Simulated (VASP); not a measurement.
# Cr in VASP: a series of runs

Runs on Cr. Level: PBE. Tasks: single point.

All numbers are computed with VASP 6.6.1; they aren't measurements. Logs are shortened: lines on timing, memory, paths and dates and some standing lists are left out, and cuts for length are marked.

## Step 1: The cell of the first run

Symmetry: Fmmm, No. 69, orthorhombic system. The conventional cell has a = 2.841 Å, b = 4.008 Å, c = 4.048 Å, α = 90.00°, β = 90.00°, γ = 90.00°. Within 3.2 Å of Cr (site symmetry mmm) lie 14 Cr at 2.46 to 2.85 Å.

## Step 2: Single point, PBE

The input, INCAR:

```
PREC = Accurate ; ENCUT = 520
EDIFF = 1E-6 ; ISMEAR = 0
SIGMA = 0.1 ; LREAL = F
LASPH = T ; NELM = 60
ALGO = Fast ; ISIF = 2
LWAVE = F ; LCHARG = F
GGA = PE ; NBANDS = 32
```

The input, KPOINTS:

```
Automatic mesh
0
Gamma
  6 6 4
```

The input, POSCAR:

```
Cr
1.0
    2.0037547264     -1.4203370883      0.0000000000
    2.0037547264      1.4203370883      0.0000000000
    0.0000000000      0.0000000000      8.0954459910
Cr
4
Direct
    0.7500134893      0.2499865107      0.1249982143
    0.7499865107      0.2500134893      0.6249982143
    0.2499865107      0.7500134893      0.8750017857
    0.2500134893      0.7499865107      0.3750017857
```

Potentials or basis: VASP PAW PBE potentials, release 64 (Cr_pv).

Run with:

```
$ cat potpaw_PBE.64/Cr_pv/POTCAR > POTCAR
$ mpirun -np 1 vasp_std > vasp.out
```

OUTCAR:

```text
PREC = Accurate
   ENCUT = 520
   EDIFF = 1E-6
   ISMEAR = 0
   LREAL = F
   LASPH = T
   NELM = 60
   ISIF = 2
   GGA = PE

 ion  position               nearest neighbor table
   1  0.750  0.250  0.125-   3 2.47   3 2.47   4 2.47   4 2.47   3 2.85   3 2.85   4 2.85   4 2.85

   2  0.750  0.250  0.625-   4 2.47   4 2.47   3 2.47   3 2.47   4 2.85   4 2.85   3 2.85   3 2.85

   3  0.250  0.750  0.875-   1 2.47   1 2.47   2 2.47   2 2.47   1 2.85   1 2.85   2 2.85   2 2.85

   4  0.250  0.750  0.375-   2 2.47   2 2.47   1 2.47   1 2.47   2 2.85   2 2.85   1 2.85   1 2.85

  LATTYP: Found a base centered orthorhombic cell.
 ALAT       =     2.8406741766
 B/A-ratio  =     1.4107599829
 C/A-ratio  =     2.8498326410

  Lattice vectors:

 A1 = (  -2.0037547264,  -1.4203370883,   0.0000000000)
 A2 = (   2.0037547264,  -1.4203370883,   0.0000000000)
 A3 = (   0.0000000000,   0.0000000000,   8.0954459910)

Analysis of symmetry for initial positions (statically):
=====================================================================
 Subroutine PRICEL returns:
 Original cell was already a primitive cell.

 Routine SETGRP: Setting up the symmetry group for a
 base centered orthorhombic supercell.

 Subroutine GETGRP returns: Found  8 space group operations
 (whereof  4 operations were pure point group operations)
 out of a pool of  8 trial point group operations.

The static configuration has the point symmetry C_2h.
 The point group associated with its full space group is D_2h.

Analysis of symmetry for dynamics (positions and initial velocities):
=====================================================================
 Subroutine PRICEL returns:
 Original cell was already a primitive cell.

 Routine SETGRP: Setting up the symmetry group for a
 base centered orthorhombic supercell.

 Subroutine GETGRP returns: Found  8 space group operations
 (whereof  4 operations were pure point group operations)
 out of a pool of  8 trial point group operations.

The dynamic configuration has the point symmetry C_2h.
 The point group associated with its full space group is D_2h.

 Subroutine INISYM returns: Found  8 space group operations
 (whereof  4 operations are pure point group operations),
 and found     1 'primitive' translations

----------------------------------------------------------------------------------------

                                     Primitive cell

  volume of cell :      46.0794

  direct lattice vectors                    reciprocal lattice vectors
     2.003754726 -1.420337088  0.000000000     0.249531539 -0.352029109  0.000000000
     2.003754726  1.420337088  0.000000000     0.249531539  0.352029109  0.000000000
     0.000000000  0.000000000  8.095445991     0.000000000  0.000000000  0.123526239

  length of vectors
     2.456092516  2.456092516  8.095445991     0.431497952  0.431497952  0.123526239

  position of ions in fractional coordinates (direct lattice)
     0.750013489  0.249986511  0.124998214
     0.749986511  0.250013489  0.624998214
     0.249986511  0.750013489  0.875001786
     0.250013489  0.749986511  0.375001786

  ion indices of the primitive-cell ions
   primitive index   ion index
                 1           1
                 2           2
                 3           3
                 4           4

----------------------------------------------------------------------------------------

 KPOINTS: Automatic mesh

Automatic generation of k-mesh.
 Grid dimensions read from file:
 generate k-points for:    6    6    4

 Generating k-lattice:

  Cartesian coordinates                     Fractional coordinates (reciprocal lattice)
     0.041588590 -0.058671518  0.000000000     0.166666667  0.000000000  0.000000000
     0.041588590  0.058671518  0.000000000     0.000000000  0.166666667  0.000000000
     0.000000000  0.000000000  0.030881560     0.000000000  0.000000000  0.250000000

  Length of vectors
     0.071916325  0.071916325  0.030881560

  Shift w.r.t. Gamma in fractional coordinates (k-lattice)
     0.000000000  0.000000000  0.000000000

 Subroutine IBZKPT returns following result:
 ===========================================

 Found     39 irreducible k-points:

 Following reciprocal coordinates:
            Coordinates               Weight
  0.000000  0.000000  0.000000      1.000000
  0.166667  0.000000  0.000000      4.000000
  0.333333  0.000000  0.000000      4.000000
  0.500000  0.000000  0.000000      2.000000
  0.166667  0.166667  0.000000      2.000000
  0.333333  0.166667  0.000000      4.000000
[... 16 lines left out ...]
  0.333333  0.333333  0.250000      4.000000
  0.500000  0.333333  0.250000      8.000000
 [... further k-points ...]
   k-points           NKPTS =     39   k-points in BZ     NKDIM =     39   number of bands    NBANDS=     32
   number of dos      NEDOS =    301   number of ions     NIONS =      4
   total plane-waves  NPLWV =  19440
   dimension x,y,z NGX =    18 NGY =   18 NGZ =   60
   dimension x,y,z NGXF=    36 NGYF=   36 NGZF=  120
   ions per type =               4
   NGX,Y,Z   is equivalent  to a cutoff of  12.18, 12.18, 12.32 a.u.
   NGXF,Y,Z  is equivalent  to a cutoff of  24.37, 24.37, 24.64 a.u.
 SYSTEM =  unknown system
   PREC   = accura    normal or accurate (medium, high low for compatibility)
   ISTART =      0    job   : 0-new  1-cont  2-samecut
   ICHARG =      2    charge: 1-file 2-atom 10-const
   ISPIN  =      1    spin polarized calculation?
   LNONCOLLINEAR =      F non collinear calculations
   LSORBIT =      F    spin-orbit coupling
   LASPH  =      T    aspherical Exc in radial PAW
   ENCUT  =  520.0 eV  38.22 Ry    6.18 a.u.   4.57  4.57 15.05*2*pi/ulx,y,z
   NELM   =     60;   NELMIN=  2; NELMDL= -5     # of ELM steps
   EDIFF  = 0.1E-05   stopping-criterion for ELM
   LREAL  =      F    real-space projection
   EDIFFG = 0.1E-04   stopping-criterion for IOM
   NSW    =      0    number of steps for IOM
   IBRION =     -1    ionic relax: 0-MD 1-quasi-New 2-CG
   NFREE  =      0    steps in history (QN), initial steepest desc. (CG)
   ISIF   =      2    stress and relaxation
   ISYM   =      2    0-nonsym 1-usesym 2-fastsym
   POTIM  = 0.5000    time-step for ionic-motion
   TEBEG  =    0.0;   TEEND  =   0.0 temperature during run
   PSTRESS=    0.0 pullay stress
   NELECT =      48.0000    total number of electrons
   NUPDOWN=      -1.0000    fix difference up-down
   EMIN   =  10.00;   EMAX   =-10.00  energy-range for DOS
   EFERMI =   0.00;   METHOD = LEGACY
   ISMEAR =     0;   SIGMA  =   0.10  broadening in eV -4-tet -1-fermi 0-gaus
   EFERMI_NEDOS =   21; number of points for ismear=-14 and -15
   IALGO  =     68    algorithm
   IMIX   =      4    mixing-type and parameters
     AMIX     =   0.40;   BMIX     =  1.00
     AMIX_MAG =   1.60;   BMIX_MAG =  1.00
  volume/ion in A,a.u.               =      11.52        77.74
  Fermi-wavevector in a.u.,A,eV,Ry     =   1.659535  3.136066 37.471196  2.754055
  Thomas-Fermi vector in A             =   2.746927
   LORBIT       =      0    0 simple, 1 ext, 2 COOP (PROOUT), +10 PAW based schemes
   GGA     = PE    functional components
   LHFCALC =     F    Hartree Fock is set to
   AEXX    =    0.0000 exact exchange contribution
   IVDW    =     0    specifies the selected vdW correction
   LEPSILON=     F    determine dielectric tensor
   LRPA    =     F    only Hartree local field effects (RPA)
 non-spin polarized calculation
 RMM-DIIS sequential band-by-band and
 Gauss-broadening in eV      SIGMA  =   0.10
  energy-cutoff  :      520.00
  volume of cell :       46.08
 maximum number of plane-waves:      1266
   NGX =  9   NGY =  9   NGZ = 31

 number of electron      47.9999964 magnetization

 Free energy of the ion-electron system (eV)
  ---------------------------------------------------
  ext. energy  EPLUGINS =         0.00000000
  ---------------------------------------------------
  free energy    TOTEN  =       -38.16721948 eV

  energy without entropy =      -38.15307117  energy(sigma->0) =      -38.16014532

 E-fermi :  11.0656     XC(G=0): -13.6877

 val. band max:       11.0301773346   @ k =  -0.3333   0.3333   0.2500
 cond. band min:      11.0725170279   @ k =   0.3333   0.3333   0.0000
 fundamental gap:      0.0423396932
 Fermi energy:        11.0656107940

 k-point     1 :       0.0000    0.0000    0.0000
  band No.  band energies     occupation
      1     -32.6241      2.00000
      2     -32.1814      2.00000
      3     -32.1814      2.00000
      4     -31.9740      2.00000
      5     -31.8363      2.00000
      6     -31.8363      2.00000
[... 24 lines left out ...]
     31      12.1768      0.00000
     32      12.1863      0.00000

 k-point     2 :       0.1667    0.0000    0.0000
  band No.  band energies     occupation
      1     -32.5433      2.00000
      2     -32.2510      2.00000
      3     -32.2510      2.00000
      4     -32.0654      2.00000
      5     -31.8797      2.00000
      6     -31.8708      2.00000
[... 24 lines left out ...]
     31      12.4080      0.00000
     32      12.4123      0.00000

 k-point     3 :       0.3333    0.0000    0.0000
  band No.  band energies     occupation
      1     -32.4803      2.00000
      2     -32.4803      2.00000
      3     -32.3364      2.00000
      4     -32.3339      2.00000
      5     -32.2545      2.00000
      6     -31.9662      2.00000
[... 24 lines left out ...]
     31      12.5646      0.00000
     32      12.6092      0.00000

 k-point     4 :       0.5000    0.0000    0.0000
  band No.  band energies     occupation
      1     -32.6226      2.00000
      2     -32.6226      2.00000
      3     -32.4594      2.00000
      4     -32.4594      2.00000
      5     -32.0883      2.00000
      6     -32.0883      2.00000
[... 24 lines left out ...]
     31      12.6670      0.00000
     32      12.6670      0.00000

 k-point     5 :       0.1667    0.1667    0.0000
  band No.  band energies     occupation
      1     -32.5513      2.00000
      2     -32.1667      2.00000
      3     -32.1666      2.00000
      4     -32.0639      2.00000
      5     -31.9282      2.00000
      6     -31.9197      2.00000
[... 584 lines left out ...]
     31      12.5874      0.00000
     32      12.8766      0.00000

 k-point    22 :      -0.1667    0.1667    0.2500
  band No.  band energies     occupation
      1     -32.4137      2.00000
      2     -32.4071      2.00000
      3     -32.2801      2.00000
      4     -32.0668      2.00000
      5     -32.0579      2.00000
      6     -31.9162      2.00000
[... 24 lines left out ...]
     31      12.4631      0.00000
     32      12.5406      0.00000

 k-point    23 :       0.3333    0.3333    0.2500
  band No.  band energies     occupation
      1     -32.3922      2.00000
      2     -32.3834      2.00000
      3     -32.3462      2.00000
      4     -32.3019      2.00000
      5     -32.2289      2.00000
      6     -32.1892      2.00000
[... 24 lines left out ...]
     31      12.6310      0.00000
     32      12.7286      0.00000

 k-point    24 :       0.5000    0.3333    0.2500
  band No.  band energies     occupation
      1     -32.5138      2.00000
      2     -32.4640      2.00000
      3     -32.4255      2.00000
      4     -32.3965      2.00000
      5     -32.2646      2.00000
      6     -32.2451      2.00000
[... 24 lines left out ...]
     31      13.2591      0.00000
     32      13.5417      0.00000

 [... further k-points ...]

------------------------ aborting loop because EDIFF is reached ----------------------------------------

  FORCE on cell =-STRESS in cart. coord.  units (eV):
  Direction    XX          YY          ZZ          XY          YZ          ZX
  --------------------------------------------------------------------------------------
  -------------------------------------------------------------------------------------
  Total       -0.0912662     -0.0628146     -0.0799414      0.0000000     -0.0000000      0.0000000
  in kB       -3.1733199     -2.1840586     -2.7795577      0.0000000     -0.0000000      0.0000000
  external PRESSURE =      -2.7123121 kB  Pullay stress =       0.0000000 kB

 VOLUME and BASIS-vectors are now :
 -----------------------------------------------------------------------------
  energy-cutoff  :      520.00
  volume of cell :       46.08
      direct lattice vectors                 reciprocal lattice vectors
     2.003754726 -1.420337088  0.000000000     0.249531539 -0.352029109  0.000000000
     2.003754726  1.420337088  0.000000000     0.249531539  0.352029109  0.000000000
     0.000000000  0.000000000  8.095445991     0.000000000  0.000000000  0.123526239

 POSITION                                       TOTAL-FORCE (eV/Angst)
 -----------------------------------------------------------------------------------
      2.00375     -0.71021      1.01192         0.000000      0.000181      0.000384
      2.00375     -0.71013      5.05964         0.000000     -0.000181      0.000384
      2.00375      0.71021      7.08353         0.000000     -0.000181     -0.000384
      2.00375      0.71013      3.03581         0.000000      0.000181     -0.000384
 -----------------------------------------------------------------------------------
    total drift:                               -0.000000     -0.000000     -0.000000

  FREE ENERGIE OF THE ION-ELECTRON SYSTEM (eV)
  ---------------------------------------------------
  free  energy   TOTEN  =       -38.1672194780 eV

  energy  without entropy=      -38.1530711707  energy(sigma->0) =      -38.16014532
```

Wall time 33 s (1 thread of AMD EPYC 9R45 (Zen 5), shared host); peak memory 0.14 GiB.

What came out:

```
Free energy            : -38.1672 eV
Pressure               : -0.3 GPa
Band gap on the k mesh : zero (band 24 reaches 11.98 eV, above the bottom of band 25 at 10.53 eV)
```

Caveat: the k points lie up to 0.45 Å⁻¹ apart; the run has no spin polarisation.

[end of part 1 of 2]
